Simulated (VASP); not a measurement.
# C (a cell with a defect) in VASP: single point with PBEsol

Aim: the single point of C (a cell with a defect) with PBEsol.

Everything below comes from runs of VASP 6.6.1. Logs are shortened: lines on timing, memory, paths and dates and some standing lists are left out, and cuts for length are marked.

### 1 The cell of the first run

The cell holds a defect, 25 atoms: a = 5.026 Å, b = 5.026 Å, c = 7.539 Å, α = 60.00°, β = 60.00°, γ = 60.00°.

### 2 Single point, PBEsol, collinear spin

Input file INCAR:

```
SYSTEM = C
ALGO = Normal
EDIFF = 1E-6
ENCUT = 520
GGA = PS
GGA_COMPAT = .FALSE.
ISIF = 2
ISMEAR = -1
ISPIN = 2
ISYM = 0
LASPH = .TRUE.
LCHARG = .FALSE.
LORBIT = 11
LREAL = .FALSE.
LWAVE = .FALSE.
MAGMOM = 0 0 0.167 0 0 0.167 0 0 0.167 0 0 0 0 0.167 0 0 0 0 0 0.167 0 0 0 0 0.167
NBANDS = 72
NELECT = 101.0
NELM = 200
PREC = Accurate
SIGMA = 0.05
```

Input file KPOINTS:

```
Automatic mesh
0
Gamma
  1 1 1
  0.25 0.25 0.25
```

Input file POSCAR:

```
C
1.0
    0.0000000000      3.5538030000      3.5538030000
    3.5538030000      0.0000000000      3.5538030000
    5.3307040000      5.3307040000      0.0000000000
C
25
Direct
    0.0033760000      0.9886340000      0.0024100000
    0.9887970000      0.0104150000      0.6677960000
    0.5110880000      0.4868570000      0.3102100000
    0.1248980000      0.1195760000      0.0842300000
    0.1221610000      0.1289170000      0.7520480000
    0.7200690000      0.5502270000      0.3448830000
    0.0000840000      0.9913200000      0.3318900000
    0.5131640000      0.4937240000      0.9927650000
    0.4733880000      0.5126910000      0.6983080000
    0.1239760000      0.1265530000      0.4163390000
    0.6256260000      0.6175280000      0.0749500000
    0.6278720000      0.6293720000      0.7562240000
    0.9947660000      0.4944480000      0.9992940000
    0.4733750000      0.0190080000      0.3451700000
    0.0036480000      0.5000890000      0.6629950000
    0.1487150000      0.6157460000      0.0732790000
    0.6218160000      0.1283880000      0.4147920000
    0.1103070000      0.6293070000      0.7612590000
    0.4986280000      0.9934040000      0.0016880000
    0.0395730000      0.4748250000      0.3128810000
    0.4962500000      0.0125500000      0.6666770000
    0.6263060000      0.1094160000      0.0924690000
    0.1347690000      0.6197420000      0.4112170000
    0.6162160000      0.1409740000      0.7535150000
    0.5363930000      0.7019780000      0.4825220000
```

Potentials or basis: VASP PAW PBE potentials, release 64 (C).

The run is started by

```bash
$ cat potpaw_PBE.64/C/POTCAR > POTCAR
$ mpirun -np 1 vasp_std > vasp.out
```

OUTCAR:

```text
SYSTEM = C
   EDIFF = 1E-6
   ENCUT = 520
   GGA = PS
   ISIF = 2
   ISMEAR = -1
   ISPIN = 2
   ISYM = 0
   LASPH = .TRUE.
   LORBIT = 11
   LREAL = .FALSE.
   NELECT = 101.0
   NELM = 200
   PREC = Accurate

 ion  position               nearest neighbor table
   1  0.003  0.989  0.002-  16 1.53   4 1.54   5 1.54  22 1.55
   2  0.989  0.010  0.668-  24 1.53  10 1.55   5 1.55  18 1.56
   3  0.511  0.487  0.310-   6 1.40  11 1.45  17 1.48  23 1.55
   4  0.125  0.120  0.084-   7 1.52  19 1.53  13 1.54   1 1.54
   5  0.122  0.129  0.752-  15 1.52  21 1.54   1 1.54   2 1.55
   6  0.720  0.550  0.345-  25 1.28  20 1.37   3 1.40  14 2.04
   7  0.000  0.991  0.332-   4 1.52  23 1.53  17 1.55  10 1.58
   8  0.513  0.494  0.993-  12 1.46  11 1.48  16 1.50  22 1.58
   9  0.473  0.513  0.698-  25 1.37  12 1.48  18 1.50  24 1.54
  10  0.124  0.127  0.416-  14 1.44  20 1.44   2 1.55   7 1.58
  11  0.626  0.618  0.075-   3 1.45   8 1.48  13 1.52  19 1.54
  12  0.628  0.629  0.756-   8 1.46   9 1.48  15 1.54  21 1.57
  13  0.995  0.494  0.999-  18 1.47  11 1.52   4 1.54  16 1.59
  14  0.473  0.019  0.345-  25 1.37  10 1.44  17 1.49  22 1.56   6 2.04
  15  0.004  0.500  0.663-   5 1.52  12 1.54  23 1.55  18 1.58
  16  0.149  0.616  0.073-  20 1.48   8 1.50   1 1.53  13 1.59
  17  0.622  0.128  0.415-   3 1.48  14 1.49  21 1.55   7 1.55
  18  0.110  0.629  0.761-  13 1.47   9 1.50   2 1.56  15 1.58
  19  0.499  0.993  0.002-  24 1.53   4 1.53  11 1.54  22 1.56
  20  0.040  0.475  0.313-   6 1.37  10 1.44  16 1.48  23 1.60
  21  0.496  0.013  0.667-   5 1.54  17 1.55  24 1.55  12 1.57
  22  0.626  0.109  0.092-   1 1.55  19 1.56  14 1.56   8 1.58
  23  0.135  0.620  0.411-   7 1.53  15 1.55   3 1.55  20 1.60
  24  0.616  0.141  0.754-   2 1.53  19 1.53   9 1.54  21 1.55
  25  0.536  0.702  0.483-   6 1.28  14 1.37   9 1.37

IMPORTANT INFORMATION: All symmetrisations will be switched off!
NOSYMM: (Re-)initialisation of all symmetry stuff for point group C_1.

----------------------------------------------------------------------------------------

                                     Primitive cell

  volume of cell :     134.6484

  direct lattice vectors                    reciprocal lattice vectors
     0.000000000  3.553803000  3.553803000    -0.140694349  0.140694349  0.140694349
     3.553803000  0.000000000  3.553803000     0.140694349 -0.140694349  0.140694349
     5.330704000  5.330704000  0.000000000     0.093796242  0.093796242 -0.093796242

  length of vectors
     5.025836401  5.025836401  7.538753894     0.243689761  0.243689761  0.162459856

  position of ions in fractional coordinates (direct lattice)
     0.003376000  0.988634000  0.002410000
     0.988797000  0.010415000  0.667796000
     0.511088000  0.486857000  0.310210000
     0.124898000  0.119576000  0.084230000
     0.122161000  0.128917000  0.752048000
     0.720069000  0.550227000  0.344883000
[... 17 lines left out ...]
     0.616216000  0.140974000  0.753515000
     0.536393000  0.701978000  0.482522000

  ion indices of the primitive-cell ions
   primitive index   ion index
                 1           1
                 2           2
                 3           3
                 4           4
                 5           5
                 6           6
[... 17 lines left out ...]
                24          24
                25          25

----------------------------------------------------------------------------------------

 KPOINTS: Automatic mesh

Automatic generation of k-mesh.
 Grid dimensions read from file:
 generate k-points for:    1    1    1

 Generating k-lattice:

  Cartesian coordinates                     Fractional coordinates (reciprocal lattice)
    -0.140694349  0.140694349  0.140694349     1.000000000  0.000000000  0.000000000
     0.140694349 -0.140694349  0.140694349     0.000000000  1.000000000  0.000000000
     0.093796242  0.093796242 -0.093796242     0.000000000  0.000000000  1.000000000

  Length of vectors
     0.243689761  0.243689761  0.162459856

  Shift w.r.t. Gamma in fractional coordinates (k-lattice)
     0.250000000  0.250000000  0.250000000

 Subroutine IBZKPT returns following result:
 ===========================================

 Found      1 irreducible k-points:

 Following reciprocal coordinates:
            Coordinates               Weight
  0.250000  0.250000  0.250000      2.000000
   k-points           NKPTS =      1   k-points in BZ     NKDIM =      1   number of bands    NBANDS=     72
   number of dos      NEDOS =    301   number of ions     NIONS =     25
   total plane-waves  NPLWV =  89600
   dimension x,y,z NGX =    40 NGY =   40 NGZ =   56
   dimension x,y,z NGXF=    80 NGYF=   80 NGZF=  112
   ions per type =              25
   NGX,Y,Z   is equivalent  to a cutoff of  13.23, 13.23, 12.35 a.u.
   NGXF,Y,Z  is equivalent  to a cutoff of  26.46, 26.46, 24.70 a.u.
 SYSTEM =  C
   PREC   = accura    normal or accurate (medium, high low for compatibility)
   ISTART =      0    job   : 0-new  1-cont  2-samecut
   ICHARG =      2    charge: 1-file 2-atom 10-const
   ISPIN  =      2    spin polarized calculation?
   LNONCOLLINEAR =      F non collinear calculations
   LSORBIT =      F    spin-orbit coupling
   LASPH  =      T    aspherical Exc in radial PAW
   ENCUT  =  520.0 eV  38.22 Ry    6.18 a.u.   9.34  9.34 14.02*2*pi/ulx,y,z
   NELM   =    200;   NELMIN=  2; NELMDL= -5     # of ELM steps
   EDIFF  = 0.1E-05   stopping-criterion for ELM
   LREAL  =      F    real-space projection
   EDIFFG = 0.1E-04   stopping-criterion for IOM
   NSW    =      0    number of steps for IOM
   IBRION =     -1    ionic relax: 0-MD 1-quasi-New 2-CG
   NFREE  =      0    steps in history (QN), initial steepest desc. (CG)
   ISIF   =      2    stress and relaxation
   ISYM   =      0    0-nonsym 1-usesym 2-fastsym
   POTIM  = 0.5000    time-step for ionic-motion
   TEBEG  =    0.0;   TEEND  =   0.0 temperature during run
   PSTRESS=    0.0 pullay stress
   NELECT =     101.0000    total number of electrons
   NUPDOWN=      -1.0000    fix difference up-down
   EMIN   =  10.00;   EMAX   =-10.00  energy-range for DOS
   EFERMI =   0.00;   METHOD = LEGACY
   ISMEAR =    -1;   SIGMA  =   0.05  broadening in eV -4-tet -1-fermi 0-gaus
   EFERMI_NEDOS =   21; number of points for ismear=-14 and -15
   IALGO  =     38    algorithm
   IMIX   =      4    mixing-type and parameters
     AMIX     =   0.40;   BMIX     =  1.00
     AMIX_MAG =   1.60;   BMIX_MAG =  1.00
  volume/ion in A,a.u.               =       5.39        36.35
  Fermi-wavevector in a.u.,A,eV,Ry     =   1.487470  2.810911 30.103800  2.212567
  Thomas-Fermi vector in A             =   2.600627
   LORBIT       =     11    0 simple, 1 ext, 2 COOP (PROOUT), +10 PAW based schemes
   GGA     = PS    functional components
   LHFCALC =     F    Hartree Fock is set to
   AEXX    =    0.0000 exact exchange contribution
   IVDW    =     0    specifies the selected vdW correction
   LEPSILON=     F    determine dielectric tensor
   LRPA    =     F    only Hartree local field effects (RPA)
 spin polarized calculation
  energy-cutoff  :      520.00
  volume of cell :      134.65
 maximum number of plane-waves:      3640
 NGX is ok and might be reduce to    40

 number of electron     100.9999998 magnetization       0.9978980

 Free energy of the ion-electron system (eV)
  ---------------------------------------------------
  ext. energy  EPLUGINS =         0.00000000
  ---------------------------------------------------
  free energy    TOTEN  =      -210.07995186 eV

  energy without entropy =     -210.07910687  energy(sigma->0) =     -210.07952937

 E-fermi :  13.6773     XC(G=0): -13.7261

 val. band max:       13.3357894524   @ k =   0.2500   0.2500   0.2500
 cond. band min:      14.0188521660   @ k =   0.2500   0.2500   0.2500
 fundamental gap:      0.6830627135
 Fermi energy:        13.6773208433

 spin component 1

 k-point     1 :       0.2500    0.2500    0.2500
  band No.  band energies     occupation
      1     -11.5542      1.00000
      2      -8.7525      1.00000
      3      -8.6697      1.00000
      4      -8.2291      1.00000
      5      -6.6236      1.00000
      6      -6.4297      1.00000
[... 54 lines left out ...]
     61      17.2909      0.00000
     62      17.5873      0.00000
 Fermi energy:        13.6773208433

 spin component 2

 k-point     1 :       0.2500    0.2500    0.2500
  band No.  band energies     occupation
      1     -11.4899      1.00000
      2      -8.6624      1.00000
      3      -8.6059      1.00000
      4      -8.1820      1.00000
      5      -6.5636      1.00000
      6      -6.3655      1.00000
[... 54 lines left out ...]
     61      17.3298      0.00000
     62      17.6269      0.00000
 [bands above 62 left out]

------------------------ aborting loop because EDIFF is reached ----------------------------------------

  FORCE on cell =-STRESS in cart. coord.  units (eV):
  Direction    XX          YY          ZZ          XY          YZ          ZX
  --------------------------------------------------------------------------------------
  -------------------------------------------------------------------------------------
  Total       82.7568205     45.1802954     26.2396700    -12.6883760      4.3512282      1.6002009
  in kB      984.7208106    537.5989180    312.2250105   -150.9785877     51.7751275     19.0407400
  external PRESSURE =     611.5149130 kB  Pullay stress =       0.0000000 kB

 VOLUME and BASIS-vectors are now :
 -----------------------------------------------------------------------------
  energy-cutoff  :      520.00
  volume of cell :      134.65
      direct lattice vectors                 reciprocal lattice vectors
     0.000000000  3.553803000  3.553803000    -0.140694349  0.140694349  0.140694349
     3.553803000  0.000000000  3.553803000     0.140694349 -0.140694349  0.140694349
     5.330704000  5.330704000  0.000000000     0.093796242  0.093796242 -0.093796242

 POSITION                                       TOTAL-FORCE (eV/Angst)
 -----------------------------------------------------------------------------------
      3.52626      0.02484      3.52541         0.009310      0.006187     -0.009282
      3.59684      7.07381      3.55100        -0.000133     -0.007413     -0.000708
      3.38383      3.46994      3.54650         0.018442     -0.023736     -0.029754
      0.87395      0.89287      0.86881        -0.003419     -0.007824      0.014024
      4.46709      4.44308      0.89228         0.001380      0.002280     -0.007816
      3.79387      4.39745      4.51438        -0.044261     -0.027469      0.034396
[... 17 lines left out ...]
      4.51776      6.20668      2.69090         0.005625     -0.008997      0.002511
      5.06687      4.47842      4.40093         0.036765      0.008297     -0.037170
 -----------------------------------------------------------------------------------
    total drift:                               -0.000128     -0.000294      0.000111

  FREE ENERGIE OF THE ION-ELECTRON SYSTEM (eV)
  ---------------------------------------------------
  free  energy   TOTEN  =      -210.0799518645 eV

  energy  without entropy=     -210.0791068683  energy(sigma->0) =     -210.07952937

 total charge

# of ion       s       p       d       tot
------------------------------------------
    1        0.818   1.775   0.000   2.593
    2        0.829   1.756   0.000   2.585
    3        0.844   1.907   0.000   2.751
    4        0.822   1.789   0.000   2.611
    5        0.819   1.783   0.000   2.602
    6        0.904   2.110   0.000   3.014
[... 17 lines left out ...]
   24        0.820   1.777   0.000   2.597
   25        0.908   2.115   0.000   3.023
--------------------------------------------------
tot         20.938  45.839   0.000  66.777

 magnetization (x)

# of ion       s       p       d       tot
------------------------------------------
    1        0.002   0.003   0.000   0.004
    2        0.001   0.001   0.000   0.002
    3        0.004   0.025   0.000   0.029
    4        0.002   0.004   0.000   0.006
    5       -0.000   0.002   0.000   0.001
    6        0.008   0.168   0.000   0.175
[... 17 lines left out ...]
   24       -0.000  -0.000   0.000  -0.000
   25        0.010   0.235   0.000   0.245
--------------------------------------------------
tot          0.062   0.576   0.000   0.637
```

Wall time 78 s (1 thread of Intel Xeon 8481C, shared host); peak memory 0.32 GiB.

What came out:

| Property | Result |
| --- | --- |
| Free energy | -210.0800 eV |
| Largest force | 0.062 eV/Å |
| Net moment | 1.00 μB per cell |
| Site moments | C +0.00, +0.03, +0.01, +0.17, +0.02, +0.04, -0.00, +0.24 (each value once) μB |
| Valence electrons inside the program's atomic spheres | C 2.59, 2.58, 2.75, 2.61, 2.60, 3.01, 2.71, 2.76, 2.68, 2.70, 2.66, 2.64, 2.63, 2.55, 2.56, 3.02 (each value once) |

Forces on the atoms (eV/Å):
```
C    0.009  0.006 -0.009
C    0.000 -0.007 -0.001
C    0.018 -0.024 -0.030
C   -0.003 -0.008  0.014
C    0.001  0.002 -0.008
C   -0.044 -0.027  0.034
C    0.002  0.000  0.000
C   -0.007  0.020 -0.024
C   -0.008  0.026 -0.024
C   -0.003  0.003 -0.041
C    0.003 -0.008  0.022
C    0.002  0.003  0.035
C    0.011  0.014 -0.008
C   -0.020 -0.023  0.041
C    0.001 -0.004  0.002
C   -0.015 -0.024  0.005
C    0.000  0.029 -0.002
C   -0.004 -0.027  0.003
C    0.000  0.009 -0.008
C    0.024  0.040  0.038
C   -0.001  0.003  0.002
C    0.000 -0.005  0.003
C   -0.009  0.003 -0.010
C    0.006 -0.009  0.003
C    0.037  0.008 -0.037
```

Caveat: the k points lie up to 1.53 Å⁻¹ apart, too coarse for converged energies, forces and pressures; the cell carries a net charge on a neutralising background, which shifts energy and pressure; the cell is charged against a uniform background, so pressure and absolute levels hang on convention; the PAW data sets were made with another functional, which shifts forces and pressure a little.
